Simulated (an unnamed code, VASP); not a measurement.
One calculation of SbP, two programs

File INCAR:

```
PREC = Accurate
ENCUT = 400
EDIFF = 1E-6
ISMEAR = 0
SIGMA = 0.01
LREAL = F
LASPH = T
NELM = 120
ALGO = Normal
ISIF = 2
LWAVE = F
LCHARG = F
LDIPOL = T
IDIPOL = 3
DIPOL = 0.5 0.5 0.323
GGA = PS
NBANDS = 18
GGA_COMPAT = F
NELMDL = -8
```

File KPOINTS:

```
regular mesh
0
Gamma
  4 4 1
```

Contents of POSCAR:

```
SbP
1.0
    4.7329829129      0.0000000000      0.0000000000
    0.0000000000      3.8016100513      0.0000000000
    0.0000000000      0.0000000000     29.4362224890
P Sb
2 2
Direct
    0.0417702166      0.0000000000      0.3593845606
    0.9582297834      0.0000000000      0.2860786949
    0.4027329881      0.5000000000      0.3695019234
    0.5972670119      0.5000000000      0.2759613322
```

Input for the unnamed code:

```yaml
crystal:
  lattice:
    - [4.7329829129, 0.0, 0.0]
    - [0.0, 3.8016100513, 0.0]
    - [0.0, 0.0, 29.436222489]
  atoms:
    - { symbol: P, position: [0.0417702166, 0.0, 0.3593845606] }
    - { symbol: Sb, position: [0.4027329881, 0.5, 0.3695019234] }
    - { symbol: Sb, position: [0.5972670119, 0.5, 0.2759613322] }
    - { symbol: P, position: [0.9582297834, 0.0, 0.2860786949] }
  periodic: [true, true, false]
kpoints:
  mp_grid: { grid: [4, 4, 1] }
hamiltonian:
  xc: pbesol
scf:
  occupations: { method: fixed }
output:
  optics:
    e_range: [2, 15]
    de: 0.2
    sigma: 0.25
    scissors: 0.3
    scheme: gaussian
    bands: scf
```

Alike in both runs: task single point; functional PBEsol; k mesh 4 × 4 × 1; no spin polarisation.

|  | VASP | unnamed code |
| --- | --- | --- |
| version | VASP 6.6.1 | unnamed code |
| potentials or method | VASP PAW PBE potentials, release 64 (P, Sb) | plane waves, PAW |
| plane-wave cutoff (eV) | 400 | 420 |
| occupations | gaussian, width 0.01 eV | fixed |
| valence electrons in the cell | 20 | 40 |

|  | VASP | unnamed code | unnamed code less VASP |
| --- | --- | --- | --- |
| gap on the k mesh at the Fermi level (eV) | 0.92 | 0.90 | -0.021 |

VASP's potentials were made for PBE, not for PBEsol. VASP's potentials hold 20 valence electrons a cell and the unnamed code's 40, so a difference there can come from the potentials and not from the codes. The unnamed code's warnings: optics gap not shown off mesh.

Spin-orbit coupling is off throughout.

How long it took:

|  | unnamed code | VASP |
| --- | --- | --- |
| wall time | 12 s | not given |
| run on | 2 threads | 1 core |
| processor | AMD EPYC 7R13 (Zen 3) | Intel Xeon (Emerald Rapids) |
| GPUs | 1 NVIDIA H100 GPU | none |
| launch command | not recorded | `mpirun -np 1 vasp_std > vasp.out` |

Each run was timed once on a shared host, so it is rough. A time includes anything else that the run computed. The unnamed code was a development build.
